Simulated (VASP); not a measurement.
# FeS2 (Pnnm) in VASP: notebook

Aim: see how the results for FeS2 move with the level of theory and the settings. Levels: PBE-based screened hybrid with 30 % exact exchange, PBE. Tasks: single point.

Everything below comes from runs of VASP 6.6.1. Logs are shortened: lines on timing, memory, paths and dates and some standing lists are left out, and cuts for length are marked.

## Step 1: The cell of the first run

It takes space group Pnnm (No. 58, orthorhombic). The conventional cell has a = 4.431 Å, b = 5.401 Å, c = 3.379 Å, α = 90.00°, β = 90.00°, γ = 90.00°. Fe (site symmetry 2/m) has 6 S at 2.23 to 2.25 Å within 2.9 Å. Within 3.6 Å of S (site symmetry m) lie 12 S at 2.22 to 3.38 Å and 6 Fe at 2.23 to 3.60 Å.

## Step 2: Single point, PBE-based screened hybrid with 30 % exact exchange

The input, POSCAR:

```
FeS2
1.0
    4.4308093927      0.0000000000      0.0000000000
    0.0000000000      5.4005595620      0.0000000000
    0.0000000000      0.0000000000      3.3792367813
Fe S
2 4
Direct
    0.5000000000      0.5000000000      0.5000000000
    0.0000000000      0.0000000000      0.0000000000
    0.2990463069      0.8778422770      0.5000000000
    0.7009536931      0.1221577230      0.5000000000
    0.2009536931      0.3778422770      0.0000000000
    0.7990463069      0.6221577230      0.0000000000
```

The input, INCAR.step1:

```
PREC = Accurate
ENCUT = 520
EDIFF = 1E-5
ISMEAR = 0
SIGMA = 0.01
LREAL = F
LASPH = T
NELM = 120
ALGO = Normal
ISIF = 2
LWAVE = T
LCHARG = F
GGA = PE
NBANDS = 29
GGA_COMPAT = F
```

The input, INCAR.step2:

```
PREC = Accurate
ENCUT = 520
EDIFF = 1E-6
ISMEAR = 0
SIGMA = 0.01
LREAL = F
LASPH = T
NELM = 120
ALGO = Normal
ISIF = 2
LWAVE = F
LCHARG = F
GGA = PE
LHFCALC = T
AEXX = 0.3
HFSCREEN = 0.1
PRECFOCK = Normal
ISTART = 1
NBANDS = 29
GGA_COMPAT = F
```

The input, KPOINTS:

```
Automatic mesh
0
Gamma
  4 2 4
```

Potentials or basis: VASP PAW PBE potentials, release 64 (Fe, S).

Launch:

```sh
$ cat potpaw_PBE.64/Fe/POTCAR potpaw_PBE.64/S/POTCAR > POTCAR
$ cp INCAR.step1 INCAR
$ mpirun -np 1 vasp_std > vasp.out
$ cp INCAR.step2 INCAR
$ mpirun -np 1 vasp_std > vasp.out
```

OUTCAR:

```text
PREC = Accurate
   ENCUT = 520
   EDIFF = 1E-6
   ISMEAR = 0
   LREAL = F
   LASPH = T
   NELM = 120
   ISIF = 2
   GGA = PE
   LHFCALC = T
   AEXX = 0.3
   HFSCREEN = 0.1
   PRECFOCK = Normal
   ISTART = 1

 ion  position               nearest neighbor table
   1  0.500  0.500  0.500-   3 2.23   4 2.23   5 2.25   6 2.25   5 2.25   6 2.25
   2  0.000  0.000  0.000-   5 2.23   6 2.23   3 2.25   4 2.25   3 2.25   4 2.25
   3  0.299  0.878  0.500-   4 2.22   1 2.23   2 2.25   2 2.25
   4  0.701  0.122  0.500-   3 2.22   1 2.23   2 2.25   2 2.25
   5  0.201  0.378  0.000-   6 2.22   2 2.23   1 2.25   1 2.25
   6  0.799  0.622  0.000-   5 2.22   2 2.23   1 2.25   1 2.25

  LATTYP: Found a simple orthorhombic cell.
 ALAT       =     3.3792367813
 B/A-ratio  =     1.3111864245
 C/A-ratio  =     1.5981595584

  Lattice vectors:

 A1 = (   0.0000000000,   0.0000000000,   3.3792367813)
 A2 = (   4.4308093927,   0.0000000000,   0.0000000000)
 A3 = (   0.0000000000,   5.4005595620,   0.0000000000)

Analysis of symmetry for initial positions (statically):
=====================================================================
 Subroutine PRICEL returns:
 Original cell was already a primitive cell.

 Routine SETGRP: Setting up the symmetry group for a
 simple orthorhombic supercell.

 Subroutine GETGRP returns: Found  8 space group operations
 (whereof  4 operations were pure point group operations)
 out of a pool of  8 trial point group operations.

The static configuration has the point symmetry C_2h.
 The point group associated with its full space group is D_2h.

Analysis of symmetry for dynamics (positions and initial velocities):
=====================================================================
 Subroutine PRICEL returns:
 Original cell was already a primitive cell.

 Routine SETGRP: Setting up the symmetry group for a
 simple orthorhombic supercell.

 Subroutine GETGRP returns: Found  8 space group operations
 (whereof  4 operations were pure point group operations)
 out of a pool of  8 trial point group operations.

The dynamic configuration has the point symmetry C_2h.
 The point group associated with its full space group is D_2h.

 Subroutine INISYM returns: Found  8 space group operations
 (whereof  4 operations are pure point group operations),
 and found     1 'primitive' translations

----------------------------------------------------------------------------------------

                                     Primitive cell

  volume of cell :      80.8613

  direct lattice vectors                    reciprocal lattice vectors
     4.430809393  0.000000000  0.000000000     0.225692399  0.000000000  0.000000000
     0.000000000  5.400559562  0.000000000     0.000000000  0.185165998  0.000000000
     0.000000000  0.000000000  3.379236781     0.000000000  0.000000000  0.295924809

  length of vectors
     4.430809393  5.400559562  3.379236781     0.225692399  0.185165998  0.295924809

  position of ions in fractional coordinates (direct lattice)
     0.500000000  0.500000000  0.500000000
     0.000000000  0.000000000  0.000000000
     0.299046307  0.877842277  0.500000000
     0.700953693  0.122157723  0.500000000
     0.200953693  0.377842277  0.000000000
     0.799046307  0.622157723  0.000000000

  ion indices of the primitive-cell ions
   primitive index   ion index
                 1           1
                 2           2
                 3           3
                 4           4
                 5           5
                 6           6

----------------------------------------------------------------------------------------

 KPOINTS: Automatic mesh

Automatic generation of k-mesh.
 Grid dimensions read from file:
 generate k-points for:    4    2    4

 Generating k-lattice:

  Cartesian coordinates                     Fractional coordinates (reciprocal lattice)
     0.056423100  0.000000000  0.000000000     0.250000000  0.000000000  0.000000000
     0.000000000  0.092582999  0.000000000     0.000000000  0.500000000  0.000000000
     0.000000000  0.000000000  0.073981202     0.000000000  0.000000000  0.250000000

  Length of vectors
     0.056423100  0.092582999  0.073981202

  Shift w.r.t. Gamma in fractional coordinates (k-lattice)
     0.000000000  0.000000000  0.000000000

 Subroutine IBZKPT returns following result:
 ===========================================

 Found     18 irreducible k-points:

 Following reciprocal coordinates:
            Coordinates               Weight
  0.000000  0.000000  0.000000      1.000000
  0.250000  0.000000  0.000000      2.000000
  0.500000  0.000000  0.000000      1.000000
  0.000000  0.500000  0.000000      1.000000
  0.250000  0.500000  0.000000      2.000000
  0.500000  0.500000  0.000000      1.000000
[... 10 lines left out ...]
  0.250000  0.500000  0.500000      2.000000
  0.500000  0.500000  0.500000      1.000000
   k-points           NKPTS =     18   k-points in BZ     NKDIM =     32   number of bands    NBANDS=     29
   number of dos      NEDOS =    301   number of ions     NIONS =      6
   total plane-waves  NPLWV =  40320
   dimension x,y,z NGX =    36 NGY =   40 NGZ =   28
   dimension x,y,z NGXF=    72 NGYF=   80 NGZF=   56
   ions per type =               2   4
   NGX,Y,Z   is equivalent  to a cutoff of  13.51, 12.31, 13.77 a.u.
   NGXF,Y,Z  is equivalent  to a cutoff of  27.01, 24.63, 27.55 a.u.
 SYSTEM =  unknown system
   PREC   = accura    normal or accurate (medium, high low for compatibility)
   ISTART =      1    job   : 0-new  1-cont  2-samecut
   ICHARG =      0    charge: 1-file 2-atom 10-const
   ISPIN  =      1    spin polarized calculation?
   LNONCOLLINEAR =      F non collinear calculations
   LSORBIT =      F    spin-orbit coupling
   LASPH  =      T    aspherical Exc in radial PAW
   ENCUT  =  520.0 eV  38.22 Ry    6.18 a.u.   8.24 10.04  6.28*2*pi/ulx,y,z
   NELM   =    120;   NELMIN=  2; NELMDL=  0     # of ELM steps
   EDIFF  = 0.1E-05   stopping-criterion for ELM
   LREAL  =      F    real-space projection
   EDIFFG = 0.1E-04   stopping-criterion for IOM
   NSW    =      0    number of steps for IOM
   IBRION =     -1    ionic relax: 0-MD 1-quasi-New 2-CG
   NFREE  =      0    steps in history (QN), initial steepest desc. (CG)
   ISIF   =      2    stress and relaxation
   ISYM   =      3    0-nonsym 1-usesym 2-fastsym
   POTIM  = 0.5000    time-step for ionic-motion
   TEBEG  =    0.0;   TEEND  =   0.0 temperature during run
   PSTRESS=    0.0 pullay stress
   NELECT =      40.0000    total number of electrons
   NUPDOWN=      -1.0000    fix difference up-down
   EMIN   =  10.00;   EMAX   =-10.00  energy-range for DOS
   EFERMI =   0.00;   METHOD = LEGACY
   ISMEAR =     0;   SIGMA  =   0.01  broadening in eV -4-tet -1-fermi 0-gaus
   EFERMI_NEDOS =   21; number of points for ismear=-14 and -15
   IALGO  =     38    algorithm
   IMIX   =      1    mixing-type and parameters
     AMIX     =   0.40;   BMIX     =  1.00
     AMIX_MAG =   1.60;   BMIX_MAG =  1.00
  volume/ion in A,a.u.               =      13.48        90.95
  Fermi-wavevector in a.u.,A,eV,Ry     =   1.294736  2.446697 22.808021  1.676342
  Thomas-Fermi vector in A             =   2.426300
   LORBIT       =      0    0 simple, 1 ext, 2 COOP (PROOUT), +10 PAW based schemes
   GGA     = PE    functional components
   LHFCALC =     T    Hartree Fock is set to
   PRECFOCK=normal    Normal, Fast or Accurate (Low or Medium for compatibility)
   ENCUT4O =  -1.0   cutoff for four orbital integrals eV
   NKREDX  =     1    reduce k-point grid by
   NKREDY  =     1    reduce k-point grid by
   NKREDZ  =     1    reduce k-point grid by
   AEXX    =    0.3000 exact exchange contribution
   HFSCREEN=    0.1000 screening length (either q_TF or 0.3 A-1)
   HFSCREENC=   0.1000 screening length for correlation (either q_TF or 0.3 A-1)
   ENCUTFOCK=  -1.0 apply spherical cutoff to Coloumb kernel
   IVDW    =     0    specifies the selected vdW correction
   LEPSILON=     F    determine dielectric tensor
   LRPA    =     F    only Hartree local field effects (RPA)
 non-spin polarized calculation
 Gauss-broadening in eV      SIGMA  =   0.01
  energy-cutoff  :      520.00
  volume of cell :       80.86
 maximum number of plane-waves:      2204
 NGX is ok and might be reduce to    36

 number of electron      39.9999994 magnetization

 Free energy of the ion-electron system (eV)
  ---------------------------------------------------
  ext. energy  EPLUGINS =         0.00000000
  ---------------------------------------------------
  free energy    TOTEN  =       -51.32712489 eV

  energy without entropy =      -51.32712489  energy(sigma->0) =      -51.32712489

 E-fermi :   6.5571     XC(G=0):  -8.9903

 val. band max:        6.4576345677   @ k =   0.5000   0.0000   0.0000
 cond. band min:       9.6840924310   @ k =   0.0000   0.5000   0.0000
 fundamental gap:      3.2264578633
 Fermi energy:         6.5571404671

 k-point     1 :       0.0000    0.0000    0.0000
  band No.  band energies     occupation
      1     -11.8818      2.00000
      2      -9.2935      2.00000
      3      -6.9757      2.00000
      4      -6.1584      2.00000
      5      -1.6156      2.00000
      6       0.1332      2.00000
[... 21 lines left out ...]
     28      14.5297      0.00000
     29      16.3907      0.00000

 k-point     2 :       0.2500    0.0000    0.0000
  band No.  band energies     occupation
      1     -11.4646      2.00000
      2      -9.3439      2.00000
      3      -7.1943      2.00000
      4      -7.0616      2.00000
      5      -1.1279      2.00000
      6      -0.7937      2.00000
[... 21 lines left out ...]
     28      14.8253      0.00000
     29      15.1658      0.00000

 k-point     3 :       0.5000    0.0000    0.0000
  band No.  band energies     occupation
      1     -10.3345      2.00000
      2     -10.3345      2.00000
      3      -7.4253      2.00000
      4      -7.4253      2.00000
      5      -1.6624      2.00000
      6      -1.6624      2.00000
[... 21 lines left out ...]
     28      14.3047      0.00000
     29      15.8101      0.00000

 k-point     4 :       0.0000    0.5000    0.0000
  band No.  band energies     occupation
      1     -10.8738      2.00000
      2     -10.8738      2.00000
      3      -6.2850      2.00000
      4      -6.2850      2.00000
      5      -1.0197      2.00000
      6      -1.0197      2.00000
[... 21 lines left out ...]
     28      14.9661      0.00000
     29      17.4229      0.00000

 k-point     5 :       0.2500    0.5000    0.0000
  band No.  band energies     occupation
      1     -10.5234      2.00000
      2     -10.5234      2.00000
      3      -7.1996      2.00000
      4      -7.1996      2.00000
      5      -0.6500      2.00000
      6      -0.6500      2.00000
[... 21 lines left out ...]
     28      14.6697      0.00000
     29      16.9549      0.00000
[... 318 lines left out ...]
     28      16.2020      0.00000
     29      17.6490      0.00000

 k-point    16 :       0.0000    0.5000    0.5000
  band No.  band energies     occupation
      1      -9.8252      2.00000
      2      -9.8252      2.00000
      3      -6.6201      2.00000
      4      -6.6201      2.00000
      5      -1.1895      2.00000
      6      -1.1895      2.00000
[... 21 lines left out ...]
     28      15.5513      0.00000
     29      16.2816      0.00000

 k-point    17 :       0.2500    0.5000    0.5000
  band No.  band energies     occupation
      1      -9.6513      2.00000
      2      -9.6513      2.00000
      3      -6.8147      2.00000
      4      -6.8147      2.00000
      5      -1.6348      2.00000
      6      -1.6348      2.00000
[... 21 lines left out ...]
     28      14.7578      0.00000
     29      15.0626      0.00000

 k-point    18 :       0.5000    0.5000    0.5000
  band No.  band energies     occupation
      1      -9.4382      2.00000
      2      -9.4382      2.00000
      3      -7.0800      2.00000
      4      -7.0800      2.00000
      5      -1.1996      2.00000
      6      -1.1996      2.00000
[... 21 lines left out ...]
     28      15.2740      0.00000
     29      15.5757      0.00000

------------------------ aborting loop because EDIFF is reached ----------------------------------------

  FORCE on cell =-STRESS in cart. coord.  units (eV):
  Direction    XX          YY          ZZ          XY          YZ          ZX
  --------------------------------------------------------------------------------------
  -------------------------------------------------------------------------------------
  Total       -1.7571128     -0.0217442      1.5527756      0.0000000      0.0000000      0.0000000
  in kB      -34.8152705     -0.4308384     30.7665520      0.0000000      0.0000000      0.0000000
  external PRESSURE =      -1.4931856 kB  Pullay stress =       0.0000000 kB

 VOLUME and BASIS-vectors are now :
 -----------------------------------------------------------------------------
  energy-cutoff  :      520.00
  volume of cell :       80.86
      direct lattice vectors                 reciprocal lattice vectors
     4.430809393  0.000000000  0.000000000     0.225692399  0.000000000  0.000000000
     0.000000000  5.400559562  0.000000000     0.000000000  0.185165998  0.000000000
     0.000000000  0.000000000  3.379236781     0.000000000  0.000000000  0.295924809

 POSITION                                       TOTAL-FORCE (eV/Angst)
 -----------------------------------------------------------------------------------
      2.21540      2.70028      1.68962         0.000000      0.000000     -0.000000
      0.00000      0.00000      0.00000         0.000000      0.000000     -0.000000
      1.32502      4.74084      1.68962         1.032400      0.729761     -0.000000
      3.10579      0.65972      1.68962        -1.032400     -0.729761      0.000000
      0.89039      2.04056      0.00000        -1.032400      0.729761      0.000000
      3.54042      3.36000      0.00000         1.032400     -0.729761     -0.000000
 -----------------------------------------------------------------------------------
    total drift:                                0.000005      0.000004     -0.000004

  FREE ENERGIE OF THE ION-ELECTRON SYSTEM (eV)
  ---------------------------------------------------
  free  energy   TOTEN  =       -51.3271248941 eV

  energy  without entropy=      -51.3271248941  energy(sigma->0) =      -51.32712489
```

Run time: 54 min. Hardware: 1 thread of AMD EPYC 7R13 (Zen 3), shared host; peak memory 0.31 GiB.

What came out:

```yaml
Free_energy: -51.3271 eV
Pressure: -0.1 GPa
Largest_force: 1.264 eV/Å
Band_gap_on_the_k_mesh: 3.23 eV (least direct gap 3.78 eV)
```

Forces on the atoms (eV/Å):
```
Fe   0.000  0.000  0.000
Fe   0.000  0.000  0.000
S    1.032  0.730  0.000
S   -1.032 -0.730  0.000
S   -1.032  0.730  0.000
S    1.032 -0.730  0.000
```

Caveat: the k points lie up to 0.58 Å⁻¹ apart; the PAW data sets were made with another functional, which shifts forces and pressure a little. Spin polarisation is off, so any magnetic state and its effect on volume and gap are missing.

(Part 1 of 2 ends here.)
